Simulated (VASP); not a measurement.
# Sr3Zn (P2) in VASP: single point with PBEsol

Aim: the single point of Sr3Zn with PBEsol.

All numbers are computed with VASP 6.6.1; they aren't measurements. Logs are shortened: lines on timing, memory, paths and dates and some standing lists are left out, and cuts for length are marked.

### Step 1. The cell of the first run

Symmetry: P2, No. 3, monoclinic system. Conventional cell: a = 5.135 Å, b = 5.726 Å, c = 5.337 Å, α = 90.00°, β = 94.21°, γ = 90.00°. Sr (site symmetry 2) has 8 Sr at 3.56 to 3.91 Å and 4 Zn at 3.89 to 3.94 Å within 4.7 Å. Within 4.7 Å of Sr (site symmetry 2) lie 8 Sr at 3.56 to 3.94 Å and 4 Zn at 3.84 to 3.86 Å. Within 4.7 Å of Sr (site symmetry 2) lie 4 Zn at 3.56 to 3.84 Å and 8 Sr at 3.78 to 3.94 Å. Zn (site symmetry 2) has 12 Sr at 3.56 to 3.94 Å within 4.7 Å.

### Step 2. Single point, PBEsol (strained and its atoms moved)

File INCAR:

```
SYSTEM = Sr3Zn
PREC = Accurate ; ENCUT = 520
EDIFF = 1E-7 ; ISMEAR = 0
SIGMA = 0.1 ; LREAL = .False.
LASPH = .True. ; NELM = 100
ALGO = Normal ; ISIF = 2
LWAVE = .False. ; LCHARG = .True.
GGA = PS ; LELF = .True.
LVHAR = .True. ; NBANDS = 29
```

File KPOINTS:

```
Automatic mesh
0
Gamma
  6 8 8
  0 0 0
```

File POSCAR:

```
Sr3Zn
1.0
    5.7256077999      0.0000000000      0.0000000000
    0.0000000000      5.1315820871      0.1924555630
    0.0000000000      0.1924555630      5.3331891532
Sr Zn
3 1
Direct
    0.5072662314      0.0000000000      0.5000000000
    0.4991666514      0.5000000000      0.0000000000
   -0.0079964770      0.5000000000      0.5000000000
    0.0015635942      0.0000000000      0.0000000000
```

Potentials or basis: VASP PAW PBE potentials, release 64 (Sr_sv, Zn).

On the command line:

```console
$ cat potpaw_PBE.64/Sr_sv/POTCAR potpaw_PBE.64/Zn/POTCAR > POTCAR
$ mpirun -np 1 vasp_std > vasp.out
```

OUTCAR:

```text
SYSTEM = Sr3Zn
   PREC = Accurate
   ENCUT = 520
   EDIFF = 1E-7
   ISMEAR = 0
   LREAL = .False.
   LASPH = .True.
   NELM = 100
   ISIF = 2
   GGA = PS

 ion  position               nearest neighbor table
   1  0.507  0.000  0.500-   2 3.56   2 3.56   3 3.78   3 3.78   2 3.84   2 3.84   4 3.89   4 3.89
                             3 3.91   3 3.91   4 3.94   4 3.94
   2  0.499  0.500  0.000-   1 3.56   1 3.56   4 3.84   4 3.84   1 3.84   1 3.84   4 3.86   4 3.86
                             3 3.88   3 3.88   3 3.94   3 3.94
   3  0.992  0.500  0.500-   4 3.56   4 3.56   1 3.78   1 3.78   4 3.84   4 3.84   2 3.88   2 3.88
                             1 3.91   1 3.91   2 3.94   2 3.94
   4  0.002  0.000  0.000-   3 3.56   3 3.56   2 3.84   2 3.84   3 3.84   3 3.84   2 3.86   2 3.86
                             1 3.89   1 3.89   1 3.94   1 3.94

  LATTYP: Found a simple monoclinic cell.
 ALAT       =     5.1351897589
 B/A-ratio  =     1.1149749218
 C/A-ratio  =     1.0392333658
 COS(beta)  =    -0.0734909960

  Lattice vectors:

 A1 = (   0.0000000000,   5.1315820871,   0.1924555630)
 A2 = (   5.7256077999,   0.0000000000,   0.0000000000)
 A3 = (   0.0000000000,  -0.1924555630,  -5.3331891532)

Analysis of symmetry for initial positions (statically):
=====================================================================
 Subroutine PRICEL returns:
 Original cell was already a primitive cell.

 Routine SETGRP: Setting up the symmetry group for a
 simple monoclinic supercell.

 Subroutine GETGRP returns: Found  2 space group operations
 (whereof  2 operations were pure point group operations)
 out of a pool of  4 trial point group operations.

The static configuration has the point symmetry C_2 .

Analysis of symmetry for dynamics (positions and initial velocities):
=====================================================================
 Subroutine PRICEL returns:
 Original cell was already a primitive cell.

 Routine SETGRP: Setting up the symmetry group for a
 simple monoclinic supercell.

 Subroutine GETGRP returns: Found  2 space group operations
 (whereof  2 operations were pure point group operations)
 out of a pool of  4 trial point group operations.

The dynamic configuration has the point symmetry C_2 .

 Subroutine INISYM returns: Found  2 space group operations
 (whereof  2 operations are pure point group operations),
 and found     1 'primitive' translations

----------------------------------------------------------------------------------------

                                     Primitive cell

  volume of cell :     156.4846

  direct lattice vectors                    reciprocal lattice vectors
     5.725607800  0.000000000  0.000000000     0.174653947  0.000000000  0.000000000
     0.000000000  5.131582087  0.192455563     0.000000000  0.195135770 -0.007041746
     0.000000000  0.192455563  5.333189153     0.000000000 -0.007041746  0.187759180

  length of vectors
     5.725607800  5.135189759  5.336660537     0.174653947  0.195262785  0.187891181

  position of ions in fractional coordinates (direct lattice)
     0.507266231  1.000000000  0.500000000
     0.499166651  0.500000000  0.000000000
     0.992003523  0.500000000  0.500000000
     0.001563594  0.000000000  0.000000000

  ion indices of the primitive-cell ions
   primitive index   ion index
                 1           1
                 2           2
                 3           3
                 4           4

----------------------------------------------------------------------------------------

 KPOINTS: Automatic mesh

Automatic generation of k-mesh.
 Grid dimensions read from file:
 generate k-points for:    6    8    8

 Generating k-lattice:

  Cartesian coordinates                     Fractional coordinates (reciprocal lattice)
     0.029108991  0.000000000  0.000000000     0.166666667  0.000000000  0.000000000
     0.000000000  0.024391971 -0.000880218     0.000000000  0.125000000 -0.000000000
     0.000000000 -0.000880218  0.023469898     0.000000000  0.000000000  0.125000000

  Length of vectors
     0.029108991  0.024407848  0.023486398

  Shift w.r.t. Gamma in fractional coordinates (k-lattice)
     0.000000000  0.000000000  0.000000000

 Subroutine IBZKPT returns following result:
 ===========================================

 Found    136 irreducible k-points:

 Following reciprocal coordinates:
            Coordinates               Weight
  0.000000  0.000000  0.000000      1.000000
  0.166667  0.000000  0.000000      2.000000
  0.333333  0.000000  0.000000      2.000000
  0.500000  0.000000  0.000000      1.000000
  0.000000  0.125000  0.000000      2.000000
  0.166667  0.125000  0.000000      4.000000
[... 16 lines left out ...]
  0.333333  0.000000  0.125000      4.000000
  0.500000  0.000000  0.125000      2.000000
 [... further k-points ...]
   k-points           NKPTS =    136   k-points in BZ     NKDIM =    136   number of bands    NBANDS=     29
   number of dos      NEDOS =    301   number of ions     NIONS =      4
   total plane-waves  NPLWV =  76800
   dimension x,y,z NGX =    48 NGY =   40 NGZ =   40
   dimension x,y,z NGXF=    96 NGYF=   80 NGZF=   80
   ions per type =               3   1
   NGX,Y,Z   is equivalent  to a cutoff of  13.94, 12.95, 12.46 a.u.
   NGXF,Y,Z  is equivalent  to a cutoff of  27.87, 25.90, 24.92 a.u.
 SYSTEM =  Sr3Zn
   PREC   = accura    normal or accurate (medium, high low for compatibility)
   ISTART =      0    job   : 0-new  1-cont  2-samecut
   ICHARG =      2    charge: 1-file 2-atom 10-const
   ISPIN  =      1    spin polarized calculation?
   LNONCOLLINEAR =      F non collinear calculations
   LSORBIT =      F    spin-orbit coupling
   LASPH  =      T    aspherical Exc in radial PAW
   ENCUT  =  520.0 eV  38.22 Ry    6.18 a.u.  10.65  9.55  9.92*2*pi/ulx,y,z
   NELM   =    100;   NELMIN=  2; NELMDL= -5     # of ELM steps
   EDIFF  = 0.1E-06   stopping-criterion for ELM
   LREAL  =      F    real-space projection
   EDIFFG = 0.1E-05   stopping-criterion for IOM
   NSW    =      0    number of steps for IOM
   IBRION =     -1    ionic relax: 0-MD 1-quasi-New 2-CG
   NFREE  =      0    steps in history (QN), initial steepest desc. (CG)
   ISIF   =      2    stress and relaxation
   ISYM   =      2    0-nonsym 1-usesym 2-fastsym
   POTIM  = 0.5000    time-step for ionic-motion
   TEBEG  =    0.0;   TEEND  =   0.0 temperature during run
   PSTRESS=    0.0 pullay stress
   NELECT =      42.0000    total number of electrons
   NUPDOWN=      -1.0000    fix difference up-down
   EMIN   =  10.00;   EMAX   =-10.00  energy-range for DOS
   EFERMI =   0.00;   METHOD = LEGACY
   ISMEAR =     0;   SIGMA  =   0.10  broadening in eV -4-tet -1-fermi 0-gaus
   EFERMI_NEDOS =   21; number of points for ismear=-14 and -15
   IALGO  =     38    algorithm
   IMIX   =      4    mixing-type and parameters
     AMIX     =   0.40;   BMIX     =  1.00
     AMIX_MAG =   1.60;   BMIX_MAG =  1.00
  volume/ion in A,a.u.               =      39.12       264.00
  Fermi-wavevector in a.u.,A,eV,Ry     =   1.056008  1.995566 15.172587  1.115154
  Thomas-Fermi vector in A             =   2.191228
   LORBIT       =      0    0 simple, 1 ext, 2 COOP (PROOUT), +10 PAW based schemes
   GGA     = PS    functional components
   LHFCALC =     F    Hartree Fock is set to
   AEXX    =    0.0000 exact exchange contribution
   IVDW    =     0    specifies the selected vdW correction
   LEPSILON=     F    determine dielectric tensor
   LRPA    =     F    only Hartree local field effects (RPA)
 non-spin polarized calculation
 Gauss-broadening in eV      SIGMA  =   0.10
  energy-cutoff  :      520.00
  volume of cell :      156.48
 maximum number of plane-waves:      4241
 NGX is ok and might be reduce to    48
   NGX = 21   NGY = 19   NGZ = 19

 number of electron      42.0000000 magnetization

 Free energy of the ion-electron system (eV)
  ---------------------------------------------------
  ext. energy  EPLUGINS =         0.00000000
  ---------------------------------------------------
  free energy    TOTEN  =        -6.58495862 eV

  energy without entropy =       -6.55566428  energy(sigma->0) =       -6.57031145

 E-fermi :   1.8958     XC(G=0):  -8.3399

 val. band max:        1.8946577532   @ k =   0.5000  -0.2500   0.3750
 cond. band min:       1.8971437478   @ k =   0.0000   0.3750   0.2500
 fundamental gap:      0.0024859946
 Fermi energy:         1.8958289019

 k-point     1 :       0.0000    0.0000    0.0000
  band No.  band energies     occupation
      1     -34.2681      2.00000
      2     -34.2138      2.00000
      3     -34.1865      2.00000
      4     -16.5988      2.00000
      5     -16.4773      2.00000
      6     -16.4053      2.00000
[... 21 lines left out ...]
     28       4.6917      0.00000
     29       5.4900      0.00000

 k-point     2 :       0.1667    0.0000    0.0000
  band No.  band energies     occupation
      1     -34.2653      2.00000
      2     -34.2165      2.00000
      3     -34.1865      2.00000
      4     -16.5928      2.00000
      5     -16.4544      2.00000
      6     -16.3936      2.00000
[... 21 lines left out ...]
     28       4.6180      0.00000
     29       5.5738      0.00000

 k-point     3 :       0.3333    0.0000    0.0000
  band No.  band energies     occupation
      1     -34.2583      2.00000
      2     -34.2234      2.00000
      3     -34.1866      2.00000
      4     -16.5803      2.00000
      5     -16.3908      2.00000
      6     -16.3642      2.00000
[... 21 lines left out ...]
     28       3.9887      0.00000
     29       5.1069      0.00000

 k-point     4 :       0.5000    0.0000    0.0000
  band No.  band energies     occupation
      1     -34.2535      2.00000
      2     -34.2282      2.00000
      3     -34.1866      2.00000
      4     -16.5737      2.00000
      5     -16.3430      2.00000
      6     -16.3192      2.00000
[... 21 lines left out ...]
     28       3.9710      0.00000
     29       4.8114      0.00000

 k-point     5 :       0.0000    0.1250    0.0000
  band No.  band energies     occupation
      1     -34.2653      2.00000
      2     -34.2138      2.00000
      3     -34.1891      2.00000
      4     -16.5805      2.00000
      5     -16.4672      2.00000
      6     -16.3974      2.00000
[... 21 lines left out ...]
     28       4.9976      0.00000
     29       5.4201      0.00000
[... 510 lines left out ...]
     28       4.8692      0.00000
     29       5.4262      0.00000

 k-point    22 :       0.1667    0.0000    0.1250
  band No.  band energies     occupation
      1     -34.2628      2.00000
      2     -34.2166      2.00000
      3     -34.1889      2.00000
      4     -16.5755      2.00000
      5     -16.4493      2.00000
      6     -16.3845      2.00000
[... 21 lines left out ...]
     28       4.8110      0.00000
     29       5.5470      0.00000

 k-point    23 :       0.3333    0.0000    0.1250
  band No.  band energies     occupation
      1     -34.2559      2.00000
      2     -34.2233      2.00000
      3     -34.1890      2.00000
      4     -16.5644      2.00000
      5     -16.3965      2.00000
      6     -16.3497      2.00000
[... 21 lines left out ...]
     28       4.2502      0.00000
     29       5.0085      0.00000

 k-point    24 :       0.5000    0.0000    0.1250
  band No.  band energies     occupation
      1     -34.2510      2.00000
      2     -34.2282      2.00000
      3     -34.1891      2.00000
      4     -16.5581      2.00000
      5     -16.3464      2.00000
      6     -16.3308      2.00000
[... 21 lines left out ...]
     28       4.0551      0.00000
     29       4.5409      0.00000

 [... further k-points ...]

------------------------ aborting loop because EDIFF is reached ----------------------------------------

  FORCE on cell =-STRESS in cart. coord.  units (eV):
  Direction    XX          YY          ZZ          XY          YZ          ZX
  --------------------------------------------------------------------------------------
  -------------------------------------------------------------------------------------
  Total       -0.4557669     -0.1004632     -0.0286298      0.0000000     -1.1741103      0.0000000
  in kB       -4.6663969     -1.0285981     -0.2931276      0.0000000    -12.0211990      0.0000000
  external PRESSURE =      -1.9960408 kB  Pullay stress =       0.0000000 kB

 VOLUME and BASIS-vectors are now :
 -----------------------------------------------------------------------------
  energy-cutoff  :      520.00
  volume of cell :      156.48
      direct lattice vectors                 reciprocal lattice vectors
     5.725607800  0.000000000  0.000000000     0.174653947  0.000000000  0.000000000
     0.000000000  5.131582087  0.192455563     0.000000000  0.195135770 -0.007041746
     0.000000000  0.192455563  5.333189153     0.000000000 -0.007041746  0.187759180

 POSITION                                       TOTAL-FORCE (eV/Angst)
 -----------------------------------------------------------------------------------
      2.90441      0.09623      2.66659        -0.148488     -0.000000      0.000000
      2.85803      2.56579      0.09623        -0.089415      0.000000      0.000000
      5.67982      2.66202      2.76282         0.262468      0.000000      0.000000
      0.00895      0.00000      0.00000        -0.024565      0.000000      0.000000
 -----------------------------------------------------------------------------------
    total drift:                                0.000629      0.000000      0.000007

  FREE ENERGIE OF THE ION-ELECTRON SYSTEM (eV)
  ---------------------------------------------------
  free  energy   TOTEN  =        -6.5849586214 eV

  energy  without entropy=       -6.5556642790  energy(sigma->0) =       -6.57031145
```

Wall time 5.7 min (1 thread of Intel Xeon 6975P-C (Granite Rapids), shared host); peak memory 0.66 GiB.

Results:

| Quantity | Value |
| --- | --- |
| Free energy | -6.5850 eV |
| Pressure | -0.2 GPa |
| Largest force | 0.262 eV/Å |
| Band gap on the k mesh | zero (bands 21 and 22 overlap by 0.62 eV) |

Forces on the atoms (eV/Å):
```
Sr  -0.148  0.000  0.000
Sr  -0.089  0.000  0.000
Sr   0.262  0.000  0.000
Zn  -0.025  0.000  0.000
```

Levels at points of the mesh, in eV from the Fermi level:
```tsv
k point	band 19	band 20	band 21	band 22	band 23	band 24
(0.00, 0.00, 0.00)	-1.76	-0.09	0.29	0.59	0.69	0.81
(0.50, 0.00, 0.00)	-2.69	-0.42	0.27	0.60	1.05	1.22
(0.00, 0.50, 0.00)	-2.44	-0.26	-0.02	0.36	1.16	1.18
(0.50, 0.50, 0.00)	-1.52	-1.43	-0.70	0.20	1.16	1.18
(0.00, 0.00, 0.50)	-2.54	-0.31	-0.05	0.57	1.07	1.19
(0.50, 0.00, 0.50)	-1.59	-1.52	-0.81	0.40	1.27	1.31
(0.00, 0.50, 0.50)	-1.49	-1.16	-0.51	-0.06	0.83	1.03
(0.50, 0.50, 0.50)	-0.73	-0.67	-0.42	-0.17	0.05	0.11
```

Caveat: the cell differs from its parent crystal (strained and its atoms moved); the PAW data sets were made with another functional, which shifts forces and pressure a little.
